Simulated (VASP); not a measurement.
# KMnF3 (Pm-3m) in VASP: a series of runs

KMnF3 is run at these levels: LDA; tasks: single point.

All numbers are computed with VASP 6.6.1; they aren't measurements. Logs are shortened: lines on timing, memory, paths and dates and some standing lists are left out, and cuts for length are marked.

### Step 1. The cell of the first run

It takes space group Pm-3m (No. 221, cubic). The conventional cell has a = 4.187 Å, b = 4.187 Å, c = 4.187 Å, α = 90.00°, β = 90.00°, γ = 90.00°. Within 2.8 Å of F (site symmetry 4/mmm) lie 2 Mn at 2.09 Å. Within 3.9 Å of K (site symmetry m-3m) lie 12 F at 2.96 Å and 8 Mn at 3.63 Å. Mn (site symmetry m-3m) has 6 F at 2.09 Å within 2.8 Å.

### Step 2. Single point, LDA

INCAR reads:

```
SYSTEM = KMnF3
PREC = Accurate
ENCUT = 600
EDIFF = 1E-6
ISMEAR = -1
SIGMA = 0.05
LREAL = .FALSE.
LASPH = .TRUE.
NELM = 120
ALGO = Normal
ISIF = 2
LWAVE = .FALSE.
LCHARG = .FALSE.
GGA = CA
NBANDS = 30
GGA_COMPAT = .FALSE.
```

KPOINTS reads:

```
Automatic mesh
0
G
  5 5 5
  0 0 0
```

POSCAR reads:

```
KMnF3
1.0
    4.1869000000      0.0000000000      0.0000000000
    0.0000000000      4.1869000000      0.0000000000
    0.0000000000      0.0000000000      4.1869000000
F K Mn
3 1 1
Direct
    0.5000000000      0.0000000000      0.0000000000
    0.0000000000      0.5000000000      0.0000000000
    0.0000000000      0.0000000000      0.5000000000
    0.5000000000      0.5000000000      0.5000000000
    0.0000000000      0.0000000000      0.0000000000
```

Potentials or basis: VASP PAW LDA potentials, release 64 (F, K_sv, Mn_pv).

Started as:

```console
$ cat potpaw_LDA.64/F/POTCAR potpaw_LDA.64/K_sv/POTCAR potpaw_LDA.64/Mn_pv/POTCAR > POTCAR
$ mpirun -np 1 vasp_std > vasp.out
```

OUTCAR:

```text
SYSTEM = KMnF3
   PREC = Accurate
   ENCUT = 600
   EDIFF = 1E-6
   ISMEAR = -1
   LREAL = .FALSE.
   LASPH = .TRUE.
   NELM = 120
   ISIF = 2
   GGA = CA

 ion  position               nearest neighbor table
   1  0.500  0.000  0.000-   5 2.09   5 2.09
   2  0.000  0.500  0.000-   5 2.09   5 2.09
   3  0.000  0.000  0.500-   5 2.09   5 2.09
   4  0.500  0.500  0.500-
   5  0.000  0.000  0.000-   1 2.09   2 2.09   3 2.09   3 2.09   2 2.09   1 2.09

  LATTYP: Found a simple cubic cell.
 ALAT       =     4.1869000000

  Lattice vectors:

 A1 = (   4.1869000000,   0.0000000000,   0.0000000000)
 A2 = (   0.0000000000,   4.1869000000,   0.0000000000)
 A3 = (   0.0000000000,   0.0000000000,   4.1869000000)

Analysis of symmetry for initial positions (statically):
=====================================================================
 Subroutine PRICEL returns:
 Original cell was already a primitive cell.

 Routine SETGRP: Setting up the symmetry group for a
 simple cubic supercell.

 Subroutine GETGRP returns: Found 48 space group operations
 (whereof 48 operations were pure point group operations)
 out of a pool of 48 trial point group operations.

The static configuration has the point symmetry O_h .

Analysis of symmetry for dynamics (positions and initial velocities):
=====================================================================
 Subroutine PRICEL returns:
 Original cell was already a primitive cell.

 Routine SETGRP: Setting up the symmetry group for a
 simple cubic supercell.

 Subroutine GETGRP returns: Found 48 space group operations
 (whereof 48 operations were pure point group operations)
 out of a pool of 48 trial point group operations.

The dynamic configuration has the point symmetry O_h .

 Subroutine INISYM returns: Found 48 space group operations
 (whereof 48 operations are pure point group operations),
 and found     1 'primitive' translations

----------------------------------------------------------------------------------------

                                     Primitive cell

  volume of cell :      73.3969

  direct lattice vectors                    reciprocal lattice vectors
     4.186900000  0.000000000  0.000000000     0.238840192  0.000000000  0.000000000
     0.000000000  4.186900000  0.000000000     0.000000000  0.238840192  0.000000000
     0.000000000  0.000000000  4.186900000     0.000000000  0.000000000  0.238840192

  length of vectors
     4.186900000  4.186900000  4.186900000     0.238840192  0.238840192  0.238840192

  position of ions in fractional coordinates (direct lattice)
     0.500000000  0.000000000  0.000000000
     0.000000000  0.500000000  0.000000000
     0.000000000  0.000000000  0.500000000
     0.500000000  0.500000000  0.500000000
     0.000000000  0.000000000  0.000000000

  ion indices of the primitive-cell ions
   primitive index   ion index
                 1           1
                 2           2
                 3           3
                 4           4
                 5           5

----------------------------------------------------------------------------------------

 KPOINTS: Automatic mesh

Automatic generation of k-mesh.
 Grid dimensions read from file:
 generate k-points for:    5    5    5

 Generating k-lattice:

  Cartesian coordinates                     Fractional coordinates (reciprocal lattice)
     0.047768038  0.000000000  0.000000000     0.200000000  0.000000000  0.000000000
     0.000000000  0.047768038  0.000000000     0.000000000  0.200000000  0.000000000
     0.000000000  0.000000000  0.047768038     0.000000000  0.000000000  0.200000000

  Length of vectors
     0.047768038  0.047768038  0.047768038

  Shift w.r.t. Gamma in fractional coordinates (k-lattice)
     0.000000000  0.000000000  0.000000000

 Subroutine IBZKPT returns following result:
 ===========================================

 Found     10 irreducible k-points:

 Following reciprocal coordinates:
            Coordinates               Weight
  0.000000  0.000000  0.000000      1.000000
  0.200000  0.000000  0.000000      6.000000
  0.400000  0.000000  0.000000      6.000000
  0.200000  0.200000  0.000000     12.000000
  0.400000  0.200000  0.000000     24.000000
  0.400000  0.400000  0.000000     12.000000
  0.200000  0.200000  0.200000      8.000000
  0.400000  0.200000  0.200000     24.000000
  0.400000  0.400000  0.200000     24.000000
  0.400000  0.400000  0.400000      8.000000
   k-points           NKPTS =     10   k-points in BZ     NKDIM =     10   number of bands    NBANDS=     30
   number of dos      NEDOS =    301   number of ions     NIONS =      5
   total plane-waves  NPLWV =  46656
   dimension x,y,z NGX =    36 NGY =   36 NGZ =   36
   dimension x,y,z NGXF=    72 NGYF=   72 NGZF=   72
   ions per type =               3   1   1
   NGX,Y,Z   is equivalent  to a cutoff of  14.29, 14.29, 14.29 a.u.
   NGXF,Y,Z  is equivalent  to a cutoff of  28.59, 28.59, 28.59 a.u.
 SYSTEM =  KMnF3
   PREC   = accura    normal or accurate (medium, high low for compatibility)
   ISTART =      0    job   : 0-new  1-cont  2-samecut
   ICHARG =      2    charge: 1-file 2-atom 10-const
   ISPIN  =      1    spin polarized calculation?
   LNONCOLLINEAR =      F non collinear calculations
   LSORBIT =      F    spin-orbit coupling
   LASPH  =      T    aspherical Exc in radial PAW
   ENCUT  =  600.0 eV  44.10 Ry    6.64 a.u.   8.36  8.36  8.36*2*pi/ulx,y,z
   NELM   =    120;   NELMIN=  2; NELMDL= -5     # of ELM steps
   EDIFF  = 0.1E-05   stopping-criterion for ELM
   LREAL  =      F    real-space projection
   EDIFFG = 0.1E-04   stopping-criterion for IOM
   NSW    =      0    number of steps for IOM
   IBRION =     -1    ionic relax: 0-MD 1-quasi-New 2-CG
   NFREE  =      0    steps in history (QN), initial steepest desc. (CG)
   ISIF   =      2    stress and relaxation
   ISYM   =      2    0-nonsym 1-usesym 2-fastsym
   POTIM  = 0.5000    time-step for ionic-motion
   TEBEG  =    0.0;   TEEND  =   0.0 temperature during run
   PSTRESS=    0.0 pullay stress
   NELECT =      43.0000    total number of electrons
   NUPDOWN=      -1.0000    fix difference up-down
   EMIN   =  10.00;   EMAX   =-10.00  energy-range for DOS
   EFERMI =   0.00;   METHOD = LEGACY
   ISMEAR =    -1;   SIGMA  =   0.05  broadening in eV -4-tet -1-fermi 0-gaus
   EFERMI_NEDOS =   21; number of points for ismear=-14 and -15
   IALGO  =     38    algorithm
   IMIX   =      4    mixing-type and parameters
     AMIX     =   0.40;   BMIX     =  1.00
     AMIX_MAG =   1.60;   BMIX_MAG =  1.00
  volume/ion in A,a.u.               =      14.68        99.06
  Fermi-wavevector in a.u.,A,eV,Ry     =   1.369846  2.588633 25.531032  1.876478
  Thomas-Fermi vector in A             =   2.495685
   LORBIT       =      0    0 simple, 1 ext, 2 COOP (PROOUT), +10 PAW based schemes
   GGA     = CA    functional components
   LHFCALC =     F    Hartree Fock is set to
   AEXX    =    0.0000 exact exchange contribution
   IVDW    =     0    specifies the selected vdW correction
   LEPSILON=     F    determine dielectric tensor
   LRPA    =     F    only Hartree local field effects (RPA)
 non-spin polarized calculation
  energy-cutoff  :      600.00
  volume of cell :       73.40
 maximum number of plane-waves:      2473
 NGX is ok and might be reduce to    36
   NGX = 17   NGY = 17   NGZ = 17

 number of electron      43.0000042 magnetization

 Free energy of the ion-electron system (eV)
  ---------------------------------------------------
  ext. energy  EPLUGINS =         0.00000000
  ---------------------------------------------------
  free energy    TOTEN  =       -27.91592633 eV

  energy without entropy =      -27.82052519  energy(sigma->0) =      -27.86822576

 E-fermi :   2.4395     XC(G=0): -10.1873

 val. band max:        2.3900410297   @ k =   0.4000   0.2000   0.2000
 cond. band min:       2.4447698450   @ k =   0.2000   0.2000   0.0000
 fundamental gap:      0.0547288153
 Fermi energy:         2.4395238449

 k-point     1 :       0.0000    0.0000    0.0000
  band No.  band energies     occupation
      1     -45.2212      2.00000
      2     -45.2212      2.00000
      3     -45.2212      2.00000
      4     -27.5062      2.00000
      5     -21.7611      2.00000
      6     -21.3241      2.00000
[... 22 lines left out ...]
     29      10.1159      0.00000
     30      10.1159      0.00000

 k-point     2 :       0.2000    0.0000    0.0000
  band No.  band energies     occupation
      1     -45.2224      2.00000
      2     -45.2212      2.00000
      3     -45.2212      2.00000
      4     -27.5013      2.00000
      5     -21.7235      2.00000
      6     -21.3402      2.00000
[... 22 lines left out ...]
     29      10.0324      0.00000
     30      10.1396      0.00000

 k-point     3 :       0.4000    0.0000    0.0000
  band No.  band energies     occupation
      1     -45.2244      2.00000
      2     -45.2211      2.00000
      3     -45.2211      2.00000
      4     -27.4934      2.00000
      5     -21.6572      2.00000
      6     -21.3711      2.00000
[... 22 lines left out ...]
     29       9.9067      0.00000
     30      10.1801      0.00000

 k-point     4 :       0.2000    0.2000    0.0000
  band No.  band energies     occupation
      1     -45.2224      2.00000
      2     -45.2224      2.00000
      3     -45.2211      2.00000
      4     -27.4969      2.00000
      5     -21.6837      2.00000
      6     -21.3459      2.00000
[... 22 lines left out ...]
     29      10.0024      0.00000
     30      10.1930      0.00000

 k-point     5 :       0.4000    0.2000    0.0000
  band No.  band energies     occupation
      1     -45.2244      2.00000
      2     -45.2223      2.00000
      3     -45.2211      2.00000
      4     -27.4897      2.00000
      5     -21.6115      2.00000
      6     -21.3737      2.00000
[... 22 lines left out ...]
     29      10.0000      0.00000
     30      10.2318      0.00000

 k-point     6 :       0.4000    0.4000    0.0000
  band No.  band energies     occupation
      1     -45.2243      2.00000
      2     -45.2243      2.00000
      3     -45.2210      2.00000
      4     -27.4837      2.00000
      5     -21.5210      2.00000
      6     -21.3805      2.00000
[... 22 lines left out ...]
     29      10.2102      0.00000
     30      10.3052      0.00000

 k-point     7 :       0.2000    0.2000    0.2000
  band No.  band energies     occupation
      1     -45.2224      2.00000
      2     -45.2224      2.00000
      3     -45.2223      2.00000
      4     -27.4929      2.00000
      5     -21.6434      2.00000
      6     -21.3433      2.00000
[... 22 lines left out ...]
     29       9.8833      0.00000
     30       9.8833      0.00000

 k-point     8 :       0.4000    0.2000    0.2000
  band No.  band energies     occupation
      1     -45.2244      2.00000
      2     -45.2223      2.00000
      3     -45.2223      2.00000
      4     -27.4863      2.00000
      5     -21.5688      2.00000
      6     -21.3737      2.00000
[... 22 lines left out ...]
     29      10.0438      0.00000
     30      10.1878      0.00000

 k-point     9 :       0.4000    0.4000    0.2000
  band No.  band energies     occupation
      1     -45.2243      2.00000
      2     -45.2243      2.00000
      3     -45.2222      2.00000
      4     -27.4808      2.00000
      5     -21.4847      2.00000
      6     -21.3767      2.00000
[... 22 lines left out ...]
     29      10.2553      0.00000
     30      10.4390      0.00000

 k-point    10 :       0.4000    0.4000    0.4000
  band No.  band energies     occupation
      1     -45.2242      2.00000
      2     -45.2242      2.00000
      3     -45.2242      2.00000
      4     -27.4762      2.00000
      5     -21.4180      2.00000
      6     -21.3706      2.00000
[... 22 lines left out ...]
     29      10.5522      0.00000
     30      10.5522      0.00000

------------------------ aborting loop because EDIFF is reached ----------------------------------------

  FORCE on cell =-STRESS in cart. coord.  units (eV):
  Direction    XX          YY          ZZ          XY          YZ          ZX
  --------------------------------------------------------------------------------------
  -------------------------------------------------------------------------------------
  Total       -6.9212844     -6.9212844     -6.9212844     -0.0000000      0.0000000     -0.0000000
  in kB     -151.0843614   -151.0843614   -151.0843614     -0.0000000      0.0000000     -0.0000000
  external PRESSURE =    -151.0843614 kB  Pullay stress =       0.0000000 kB

 VOLUME and BASIS-vectors are now :
 -----------------------------------------------------------------------------
  energy-cutoff  :      600.00
  volume of cell :       73.40
      direct lattice vectors                 reciprocal lattice vectors
     4.186900000  0.000000000  0.000000000     0.238840192  0.000000000  0.000000000
     0.000000000  4.186900000  0.000000000     0.000000000  0.238840192  0.000000000
     0.000000000  0.000000000  4.186900000     0.000000000  0.000000000  0.238840192

 POSITION                                       TOTAL-FORCE (eV/Angst)
 -----------------------------------------------------------------------------------
      2.09345      0.00000      0.00000         0.000000      0.000000      0.000000
      0.00000      2.09345      0.00000         0.000000      0.000000      0.000000
      0.00000      0.00000      2.09345         0.000000      0.000000      0.000000
      2.09345      2.09345      2.09345         0.000000      0.000000      0.000000
      0.00000      0.00000      0.00000         0.000000      0.000000      0.000000
 -----------------------------------------------------------------------------------
    total drift:                                0.000000      0.000000     -0.000000

  FREE ENERGIE OF THE ION-ELECTRON SYSTEM (eV)
  ---------------------------------------------------
  free  energy   TOTEN  =       -27.9159263285 eV

  energy  without entropy=      -27.8205251911  energy(sigma->0) =      -27.86822576
```

It took 14 s on 1 thread of Intel Xeon Platinum 8488C (Sapphire Rapids), shared host; peak memory 0.18 GiB.

Results:

- Free energy: -27.9159 eV
- Pressure: -15.1 GPa

Levels at points of the mesh, in eV from the Fermi level:
```csv
k point,band 19,band 20,band 21,band 22,band 23,band 24,band 25,band 26
"(0.00, 0.00, 0.00)",-5.16,-0.62,-0.62,-0.62,-0.15,-0.15,1.53,5.16
```

Caveat: an odd number of electrons without spin polarisation forces a metal; a magnetic or distorted state may lie lower; the run has no spin polarisation; semilocal functionals often make such compounds metallic where correlation or magnetic order opens a gap, which also shifts bond lengths. Spin polarisation is off, so any magnetic state and its effect on volume and gap are missing.

### Step 3. Single point, LDA

INCAR reads:

```
PREC = Accurate
ENCUT = 600
EDIFF = 1E-6
ISMEAR = -1
SIGMA = 0.05
LREAL = False
LASPH = True
NELM = 120
ALGO = Normal
ISIF = 2
LWAVE = False
LCHARG = True
GGA = CA
LELF = True
LVHAR = True
NBANDS = 30
GGA_COMPAT = False
```

KPOINTS reads:

```
Automatic mesh
0
Gamma
  5 5 5
```

POSCAR is that of step 2.

Potentials or basis: VASP PAW LDA potentials, release 64 (F, K_sv, Mn_pv).

Started as:

```console
$ cat potpaw_LDA.64/F/POTCAR potpaw_LDA.64/K_sv/POTCAR potpaw_LDA.64/Mn_pv/POTCAR > POTCAR
$ mpirun -np 1 vasp_std > vasp.out
```

OUTCAR:

```text
PREC = Accurate
   ENCUT = 600
   EDIFF = 1E-6
   ISMEAR = -1
   LREAL = False
   LASPH = True
   NELM = 120
   ISIF = 2
   GGA = CA

 ion  position               nearest neighbor table
   1  0.500  0.000  0.000-   5 2.09   5 2.09
   2  0.000  0.500  0.000-   5 2.09   5 2.09
   3  0.000  0.000  0.500-   5 2.09   5 2.09
   4  0.500  0.500  0.500-
   5  0.000  0.000  0.000-   1 2.09   2 2.09   3 2.09   3 2.09   2 2.09   1 2.09

  LATTYP: Found a simple cubic cell.
[... 514 lines left out ...]
  --------------------------------------------------------------------------------------
  -------------------------------------------------------------------------------------
  Total       -6.9212844     -6.9212844     -6.9212844     -0.0000000      0.0000000     -0.0000000
  in kB     -151.0843614   -151.0843614   -151.0843614     -0.0000000      0.0000000     -0.0000000
  external PRESSURE =    -151.0843614 kB  Pullay stress =       0.0000000 kB

 VOLUME and BASIS-vectors are now :
 -----------------------------------------------------------------------------
  energy-cutoff  :      600.00
  volume of cell :       73.40
      direct lattice vectors                 reciprocal lattice vectors
     4.186900000  0.000000000  0.000000000     0.238840192  0.000000000  0.000000000
     0.000000000  4.186900000  0.000000000     0.000000000  0.238840192  0.000000000
     0.000000000  0.000000000  4.186900000     0.000000000  0.000000000  0.238840192

 POSITION                                       TOTAL-FORCE (eV/Angst)
 -----------------------------------------------------------------------------------
      2.09345      0.00000      0.00000         0.000000      0.000000      0.000000
      0.00000      2.09345      0.00000         0.000000      0.000000      0.000000
      0.00000      0.00000      2.09345         0.000000      0.000000      0.000000
      2.09345      2.09345      2.09345         0.000000      0.000000      0.000000
      0.00000      0.00000      0.00000         0.000000      0.000000      0.000000
 -----------------------------------------------------------------------------------
    total drift:                                0.000000      0.000000     -0.000000

  FREE ENERGIE OF THE ION-ELECTRON SYSTEM (eV)
  ---------------------------------------------------
  free  energy   TOTEN  =       -27.9159263285 eV

  energy  without entropy=      -27.8205251911  energy(sigma->0) =      -27.86822576
```

OSZICAR:

```text
N       E                     dE             d eps       ncg     rms          rms(c)
DAV:   1     0.496434610958E+03    0.49643E+03   -0.25261E+04   608   0.164E+03
DAV:   2     0.122397386902E+02   -0.48419E+03   -0.45590E+03   630   0.468E+02
DAV:   3    -0.294197484495E+02   -0.41659E+02   -0.41170E+02   714   0.140E+02
DAV:   4    -0.311648071901E+02   -0.17451E+01   -0.17397E+01   930   0.231E+01
DAV:   5    -0.311876107913E+02   -0.22804E-01   -0.22769E-01   776   0.230E+00    0.143E+01
DAV:   6    -0.284856004653E+02    0.27020E+01   -0.22598E+01   708   0.333E+01    0.985E+00
DAV:   7    -0.279800697351E+02    0.50553E+00   -0.28774E+00   728   0.172E+01    0.551E+00
DAV:   8    -0.279174582402E+02    0.62611E-01   -0.20434E-01   708   0.346E+00    0.523E-01
DAV:   9    -0.279161770167E+02    0.12812E-02   -0.13574E-02   836   0.792E-01    0.274E-01
DAV:  10    -0.279159552879E+02    0.22173E-03   -0.92814E-04   798   0.195E-01    0.950E-02
DAV:  11    -0.279159309598E+02    0.24328E-04   -0.78775E-05   828   0.611E-02    0.423E-02
DAV:  12    -0.279159264132E+02    0.45466E-05   -0.17716E-05   704   0.285E-02    0.207E-02
DAV:  13    -0.279159263285E+02    0.84704E-07   -0.34036E-06   702   0.130E-02
   1 F= -.27915926E+02 E0= -.27868226E+02  d E =-.954011E-01
```

Run time: 15 s. Hardware: 1 thread of Intel Xeon Platinum 8488C (Sapphire Rapids), shared host; peak memory 0.18 GiB.

What came out:

```yaml
Free_energy: -27.9159 eV
Pressure: -15.1 GPa
```

Levels at points of the mesh, in eV from the Fermi level:
| k point | band 18 | band 19 | band 20 | band 21 | band 22 | band 23 | band 24 | band 25 | band 26 | band 27 |
| --- | --- | --- | --- | --- | --- | --- | --- | --- | --- | --- |
| (0.00, 0.00, 0.00) | -5.16 | -5.16 | -0.62 | -0.62 | -0.62 | -0.15 | -0.15 | 1.53 | 5.16 | 5.16 |

Caveat: an odd number of electrons without spin polarisation forces a metal; a magnetic or distorted state may lie lower; the run has no spin polarisation; semilocal functionals often make such compounds metallic where correlation or magnetic order opens a gap, which also shifts bond lengths.
